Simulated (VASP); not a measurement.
# Mg2O5 (P-6m2) in VASP: relaxation of cell and atoms with PBE

Aim: the relaxation of cell and atoms of Mg2O5 with PBE.

All numbers are computed with VASP 6.6.1; they aren't measurements. Logs are shortened: lines on timing, memory, paths and dates and some standing lists are left out, and cuts for length are marked.

## (1) The cell of the first run

The structure is hexagonal, space group P-6m2 (No. 187). Conventional cell: a = 3.512 Å, b = 3.512 Å, c = 8.159 Å, α = 90.00°, β = 90.00°, γ = 120.00°. Mg (site symmetry -6m2) has 5 O at 1.75 to 2.03 Å within 2.3 Å. Within 3.1 Å of Mg (site symmetry -6m2) lie 8 O at 2.33 to 2.52 Å. O (site symmetry 3m) has 2 Mg at 1.75 to 2.33 Å and 3 O at 2.19 Å within 2.4 Å. Within 2.7 Å of O (site symmetry -6m2) lie 3 Mg at 2.03 Å and 6 O at 2.68 Å. Within 3.0 Å of O (site symmetry 3m) lie 4 O at 2.19 to 2.99 Å and 3 Mg at 2.52 Å.

The cell was generated, and may not be a known phase.

## (2) Relaxation of cell and atoms, PBE

Contents of INCAR:

```
PREC = Accurate
ENCUT = 600
EDIFF = 1E-7
ISMEAR = 0
SIGMA = 0.2
LREAL = F
LASPH = T
NELM = 120
ALGO = Normal
ISIF = 3
LWAVE = F
LCHARG = F
GGA = PE
IBRION = 2
NSW = 36
EDIFFG = -0.08
GGA_COMPAT = F
NELMIN = 4
```

Contents of KPOINTS:

```
Automatic mesh
0
Gamma
  5 5 2
```

Contents of POSCAR:

```
Mg2O5
1.0
    3.5120824600      0.0000000000      0.0000000000
   -1.7560412300      3.0415526300      0.0000000000
    0.0000000000      0.0000000000      8.1587651000
Mg O
2 5
Direct
    0.6666666700      0.3333333300      0.5000000000
    0.6666666700      0.3333333300      0.0000000000
    0.6666666700      0.3333333300      0.2854356100
    0.6666666700      0.3333333300      0.7145643900
    0.3333333300      0.6666666700      0.5000000000
    0.0000000000      0.0000000000      0.1830702200
    0.0000000000      0.0000000000      0.8169297800
```

Potentials or basis: VASP PAW PBE potentials, release 64 (Mg, O).

Launch:

```
cat potpaw_PBE.64/Mg/POTCAR potpaw_PBE.64/O/POTCAR > POTCAR
mpirun -np 1 vasp_std > vasp.out
```

OUTCAR:

```text
PREC = Accurate
   ENCUT = 600
   EDIFF = 1E-7
   ISMEAR = 0
   LREAL = F
   LASPH = T
   NELM = 120
   ISIF = 3
   GGA = PE
   IBRION = 2
   NSW = 36
   EDIFFG = -0.08
   NELMIN = 4

 ion  position               nearest neighbor table
   1  0.667  0.333  0.500-   3 1.75   4 1.75   5 2.03   5 2.03   5 2.03
   2  0.667  0.333  0.000-   3 2.33   4 2.33   6 2.52   7 2.52   6 2.52   7 2.52   6 2.52   7 2.52

   3  0.667  0.333  0.285-   1 1.75   2 2.33
   4  0.667  0.333  0.715-   1 1.75   2 2.33
   5  0.333  0.667  0.500-   1 2.03   1 2.03   1 2.03
   6  0.000  0.000  0.183-   2 2.52   2 2.52   2 2.52
   7  0.000  0.000  0.817-   2 2.52   2 2.52   2 2.52

  LATTYP: Found a hexagonal cell.
 ALAT       =     3.5120824600
 C/A-ratio  =     2.3230562474

  Lattice vectors:

 A1 = (   3.5120824600,   0.0000000000,   0.0000000000)
 A2 = (  -1.7560412300,   3.0415526300,   0.0000000000)
 A3 = (   0.0000000000,   0.0000000000,   8.1587651000)

Analysis of symmetry for initial positions (statically):
=====================================================================
 Subroutine PRICEL returns:
 Original cell was already a primitive cell.

 Routine SETGRP: Setting up the symmetry group for a
 hexagonal supercell.

 Subroutine GETGRP returns: Found 12 space group operations
 (whereof 12 operations were pure point group operations)
 out of a pool of 24 trial point group operations.

The static configuration has the point symmetry D_3h.

Analysis of symmetry for dynamics (positions and initial velocities):
=====================================================================
 Subroutine PRICEL returns:
 Original cell was already a primitive cell.

 Routine SETGRP: Setting up the symmetry group for a
 hexagonal supercell.

 Subroutine GETGRP returns: Found 12 space group operations
 (whereof 12 operations were pure point group operations)
 out of a pool of 24 trial point group operations.

The dynamic configuration has the point symmetry D_3h.

 Subroutine INISYM returns: Found 12 space group operations
 (whereof 12 operations are pure point group operations),
 and found     1 'primitive' translations

----------------------------------------------------------------------------------------

                                     Primitive cell

  volume of cell :      87.1534

  direct lattice vectors                    reciprocal lattice vectors
     3.512082460  0.000000000  0.000000000     0.284731356  0.164389725  0.000000000
    -1.756041230  3.041552630  0.000000000     0.000000000  0.328779450  0.000000000
     0.000000000  0.000000000  8.158765100     0.000000000  0.000000000  0.122567568

  length of vectors
     3.512082460  3.512082460  8.158765100     0.328779450  0.328779450  0.122567568

  position of ions in fractional coordinates (direct lattice)
     0.666666670  0.333333330  0.500000000
     0.666666670  0.333333330  0.000000000
     0.666666670  0.333333330  0.285435610
     0.666666670  0.333333330  0.714564390
     0.333333330  0.666666670  0.500000000
     0.000000000  0.000000000  0.183070220
     0.000000000  0.000000000  0.816929780

  ion indices of the primitive-cell ions
   primitive index   ion index
                 1           1
                 2           2
                 3           3
                 4           4
                 5           5
                 6           6
                 7           7

----------------------------------------------------------------------------------------

 KPOINTS: Automatic mesh

Automatic generation of k-mesh.
 Grid dimensions read from file:
 generate k-points for:    5    5    2

 Generating k-lattice:

  Cartesian coordinates                     Fractional coordinates (reciprocal lattice)
     0.056946271  0.032877945  0.000000000     0.200000000  0.000000000  0.000000000
     0.000000000  0.065755890  0.000000000     0.000000000  0.200000000  0.000000000
     0.000000000  0.000000000  0.061283784     0.000000000  0.000000000  0.500000000

  Length of vectors
     0.065755890  0.065755890  0.061283784

  Shift w.r.t. Gamma in fractional coordinates (k-lattice)
     0.000000000  0.000000000  0.000000000

 Subroutine IBZKPT returns following result:
 ===========================================

 Found     10 irreducible k-points:

 Following reciprocal coordinates:
            Coordinates               Weight
  0.000000  0.000000  0.000000      1.000000
  0.200000 -0.000000  0.000000      6.000000
  0.400000 -0.000000  0.000000      6.000000
  0.200000  0.200000  0.000000      6.000000
  0.400000  0.200000  0.000000      6.000000
  0.000000  0.000000  0.500000      1.000000
  0.200000 -0.000000  0.500000      6.000000
  0.400000 -0.000000  0.500000      6.000000
  0.200000  0.200000  0.500000      6.000000
  0.400000  0.200000  0.500000      6.000000
   k-points           NKPTS =     10   k-points in BZ     NKDIM =     10   number of bands    NBANDS=     21
   number of dos      NEDOS =    301   number of ions     NIONS =      7
   total plane-waves  NPLWV =  54880
   dimension x,y,z NGX =    28 NGY =   28 NGZ =   70
   dimension x,y,z NGXF=    56 NGYF=   56 NGZF=  140
   ions per type =               2   5
   NGX,Y,Z   is equivalent  to a cutoff of  13.25, 13.25, 14.26 a.u.
   NGXF,Y,Z  is equivalent  to a cutoff of  26.51, 26.51, 28.53 a.u.
 SYSTEM =  unknown system
   PREC   = accura    normal or accurate (medium, high low for compatibility)
   ISTART =      0    job   : 0-new  1-cont  2-samecut
   ICHARG =      2    charge: 1-file 2-atom 10-const
   ISPIN  =      1    spin polarized calculation?
   LNONCOLLINEAR =      F non collinear calculations
   LSORBIT =      F    spin-orbit coupling
   LASPH  =      T    aspherical Exc in radial PAW
   ENCUT  =  600.0 eV  44.10 Ry    6.64 a.u.   7.01  7.01 16.30*2*pi/ulx,y,z
   NELM   =    120;   NELMIN=  4; NELMDL= -5     # of ELM steps
   EDIFF  = 0.1E-06   stopping-criterion for ELM
   LREAL  =      F    real-space projection
   EDIFFG = -.8E-01   stopping-criterion for IOM
   NSW    =     36    number of steps for IOM
   IBRION =      2    ionic relax: 0-MD 1-quasi-New 2-CG
   NFREE  =      1    steps in history (QN), initial steepest desc. (CG)
   ISIF   =      3    stress and relaxation
   ISYM   =      2    0-nonsym 1-usesym 2-fastsym
   POTIM  = 0.5000    time-step for ionic-motion
   TEBEG  =    0.0;   TEEND  =   0.0 temperature during run
   PSTRESS=    0.0 pullay stress
   NELECT =      34.0000    total number of electrons
   NUPDOWN=      -1.0000    fix difference up-down
   EMIN   =  10.00;   EMAX   =-10.00  energy-range for DOS
   EFERMI =   0.00;   METHOD = LEGACY
   ISMEAR =     0;   SIGMA  =   0.20  broadening in eV -4-tet -1-fermi 0-gaus
   EFERMI_NEDOS =   21; number of points for ismear=-14 and -15
   IALGO  =     38    algorithm
   IMIX   =      4    mixing-type and parameters
     AMIX     =   0.40;   BMIX     =  1.00
     AMIX_MAG =   1.60;   BMIX_MAG =  1.00
  volume/ion in A,a.u.               =      12.45        84.02
  Fermi-wavevector in a.u.,A,eV,Ry     =   1.196207  2.260503 19.468726  1.430911
  Thomas-Fermi vector in A             =   2.332153
   LORBIT       =      0    0 simple, 1 ext, 2 COOP (PROOUT), +10 PAW based schemes
   GGA     = PE    functional components
   LHFCALC =     F    Hartree Fock is set to
   AEXX    =    0.0000 exact exchange contribution
   IVDW    =     0    specifies the selected vdW correction
   LEPSILON=     F    determine dielectric tensor
   LRPA    =     F    only Hartree local field effects (RPA)
 conjugate gradient relaxation of ions
 non-spin polarized calculation
 Gauss-broadening in eV      SIGMA  =   0.20
  energy-cutoff  :      600.00
  volume of cell :       87.15
 maximum number of plane-waves:      2926
 NGX is ok and might be reduce to    28

--------------------------------------- Ionic step        1  -------------------------------------------

 number of electron      33.9999999 magnetization

 Free energy of the ion-electron system (eV)
  ---------------------------------------------------
  ext. energy  EPLUGINS =         0.00000000
  ---------------------------------------------------
  free energy    TOTEN  =       -28.52761366 eV

  energy without entropy =      -28.38120373  energy(sigma->0) =      -28.45440870

------------------------ aborting loop because EDIFF is reached ----------------------------------------

  FORCE on cell =-STRESS in cart. coord.  units (eV):
  Direction    XX          YY          ZZ          XY          YZ          ZX
  --------------------------------------------------------------------------------------
  -------------------------------------------------------------------------------------
  Total       -3.4707015     -3.4707015      3.8512550      0.0000000     -0.0000000      0.0000000
  in kB      -63.8033348    -63.8033348     70.7992057      0.0000000     -0.0000000      0.0000000
  external PRESSURE =     -18.9358213 kB  Pullay stress =       0.0000000 kB
[... 104 lines left out ...]
  FREE ENERGIE OF THE ION-ELECTRON SYSTEM (eV)
  ---------------------------------------------------
  free  energy   TOTEN  =       -30.7670690825 eV

  energy  without entropy=      -30.6438559684  energy(sigma->0) =      -30.70546253

[... ionic steps 4 to 9 ...]

--------------------------------------- Ionic step       10  -------------------------------------------

 number of electron      34.0000002 magnetization

------------------------ aborting loop because EDIFF is reached ----------------------------------------

  FORCE on cell =-STRESS in cart. coord.  units (eV):
  Direction    XX          YY          ZZ          XY          YZ          ZX
  --------------------------------------------------------------------------------------
  -------------------------------------------------------------------------------------
  Total       -0.5826054     -0.5826054     -0.0243282      0.0000000      0.0000000      0.0000000
  in kB      -11.3818098    -11.3818098     -0.4752774      0.0000000      0.0000000      0.0000000
  external PRESSURE =      -7.7462990 kB  Pullay stress =       0.0000000 kB
[... 67 lines left out ...]
  energy  without entropy=      -30.8114754454  energy(sigma->0) =      -30.87465889

--------------------------------------- Ionic step       12  -------------------------------------------

 number of electron      34.0000001 magnetization

 Free energy of the ion-electron system (eV)
  ---------------------------------------------------
  ext. energy  EPLUGINS =         0.00000000
  ---------------------------------------------------
  free energy    TOTEN  =       -30.94067064 eV

  energy without entropy =      -30.81466246  energy(sigma->0) =      -30.87766655

 E-fermi :   1.1206     XC(G=0):  -9.7579

 val. band max:        1.1094393534   @ k =   0.4000   0.2000   0.0000
 cond. band min:       1.1412515648   @ k =   0.4000   0.2000   0.5000
 fundamental gap:      0.0318122113
 Fermi energy:         1.1205826771

 k-point     1 :       0.0000    0.0000    0.0000
  band No.  band energies     occupation
      1     -18.5409      2.00000
      2     -18.3039      2.00000
      3     -14.6194      2.00000
      4     -13.9940      2.00000
      5     -13.8442      2.00000
      6      -3.7688      2.00000
[... 263 lines left out ...]
  FREE ENERGIE OF THE ION-ELECTRON SYSTEM (eV)
  ---------------------------------------------------
  free  energy   TOTEN  =       -30.9406706415 eV

  energy  without entropy=      -30.8146624551  energy(sigma->0) =      -30.87766655

 reached required accuracy - stopping structural energy minimisation
```

Run time: 4 min. Hardware: 1 thread of Intel Xeon (Emerald Rapids), shared host; peak memory 0.24 GiB.

Results:

| Property | Result |
| --- | --- |
| Free energy | -30.9407 eV |
| Relaxed volume | 11.59 Å³/atom |
| Relaxed cell | a = 3.398 Å, b = 3.398 Å, c = 8.115 Å, α = 90.00°, β = 90.00°, γ = 120.00° |
| Space group after relaxing (to 0.1 Å) | P-6m2 (No. 187) |
| Energy gained by relaxing | 344.7 meV/atom |
| Ionic steps | 12 |
| Pressure after relaxing | 0.1 GPa |
| Largest force after relaxing | 0.009 eV/Å |
| Band gap on the k mesh | zero (bands 17 and 18 overlap by 0.51 eV) |

Forces in eV/Å, atoms in the order of the input:
```
Mg   0.000  0.000  0.000
Mg   0.000  0.000  0.000
O    0.000  0.000 -0.009
O    0.000  0.000  0.009
O    0.000  0.000  0.000
O    0.000  0.000  0.004
O    0.000  0.000 -0.004
```

The path:
```csv
step,energy change (eV),largest force (eV/Å),pressure (GPa),volume (Å³)
1,0.0000,6.0412,-1.89,87.15
2,-2.0398,1.6578,-6.11,85.24
3,-2.2395,0.9561,-4.57,84.65
4,-2.2097,0.9970,1.59,83.43
5,-2.3055,0.3377,-2.51,84.15
6,-2.3065,0.3488,-2.21,84.09
7,-2.3625,0.7516,1.13,81.76
8,-2.3666,0.5359,0.37,82.23
9,-2.3965,0.3327,-0.19,82.14
10,-2.4101,0.0527,-0.77,82.01
11,-2.4102,0.0814,-0.73,82.03
12,-2.4131,0.0087,0.05,81.16
```

Final structure:
```
CELL_PARAMETERS angstrom
3.39842 0.00000 0.00000
-1.69921 2.94312 0.00000
0.00000 0.00000 8.11484
ATOMIC_POSITIONS crystal
Mg 0.66667 0.33333 0.50000
Mg 0.66667 0.33333 0.00000
O 0.66667 0.33333 0.23546
O 0.66667 0.33333 0.76454
O 0.33333 0.66667 0.50000
O 0.00000 0.00000 0.17185
O 0.00000 0.00000 0.82815
```

Levels at points of the mesh, in eV from the Fermi level:
```csv
k point,band 13,band 14,band 15,band 16,band 17,band 18,band 19,band 20,band 21
"(0.00, 0.00, 0.00)",-0.91,-0.81,-0.81,-0.26,-0.18,-0.18,-0.13,-0.13,3.66
"(0.00, 0.00, 0.50)",-0.92,-0.78,-0.78,-0.34,-0.30,-0.30,-0.02,-0.02,3.95
```

Caveat: the k points lie up to 0.43 Å⁻¹ apart in the final cell, too coarse for converged energies and pressures of a metal; semilocal functionals underestimate gaps, and a narrow one can read as zero.

The gap in the log of VASP goes by the Fermi energy; the results here count the filled bands.